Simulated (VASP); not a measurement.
Wanted: the native input for a VASP 6.6.1 run.

| Quantity | Value |
| --- | --- |
| Task | single point |
| Functional | LDA |
| Potentials or basis | VASP PAW LDA potentials, release 64 (Ti_sv, H) |
| Cutoff | 520 eV |
| k mesh | 18 × 18 × 18 |
| Occupations | gaussian, width 0.15 eV |
| Spin | no spin polarisation |
| Dipole correction | no |
| Further INCAR settings | ALGO = Normal; EDIFF = 1e-07; NBANDS = 14 |

The structure of TiH lies in POSCAR:

```
TiH
1.0
    0.0000000000      2.0516219871      2.0516219871
    2.0994247794      0.0000000000      2.0516219871
    2.0994247794      2.0516219871      0.0000000000
Ti H
1 1
Direct
   -0.0007636598      0.0007636598      0.0007636598
    0.5362639904      0.4637360096      0.4637360096
```

This cell differs from its parent crystal: atoms displaced along a vibrational mode, the cell strained.

One way to write it, as run:

INCAR

```
  PREC = Accurate
  ENCUT = 520
  EDIFF = 1E-7
  ISMEAR = 0
  SIGMA = 0.15
  LREAL = False
  LASPH = True
  NELM = 60
  ALGO = Normal
  ISIF = 2
  LWAVE = False
  LCHARG = False
  NBANDS = 14
```

KPOINTS

```
regular mesh
0
Gamma
  18 18 18
```

Potentials or basis: VASP PAW LDA potentials, release 64 (Ti_sv, H).

Launch:

```console
$ cat potpaw_LDA.64/Ti_sv/POTCAR potpaw_LDA.64/H/POTCAR > POTCAR
$ mpirun -np 1 vasp_std > vasp.out
```

It gave:

The pressure is -2.6 GPa and the largest force is 0.404 eV/Å. The band gap on the k mesh is zero (an odd number of electrons rules out a gap without spin polarisation).

Caveat: the cell differs from its parent crystal (atoms displaced along a vibrational mode, the cell strained); the stress differs along the axes, from -5 to 1 GPa; an odd number of electrons without spin polarisation forces a metal; a magnetic or distorted state may lie lower.

It took 2 min on 1 thread of Intel Xeon 8259CL, on a shared host, peak memory 0.23 GiB.
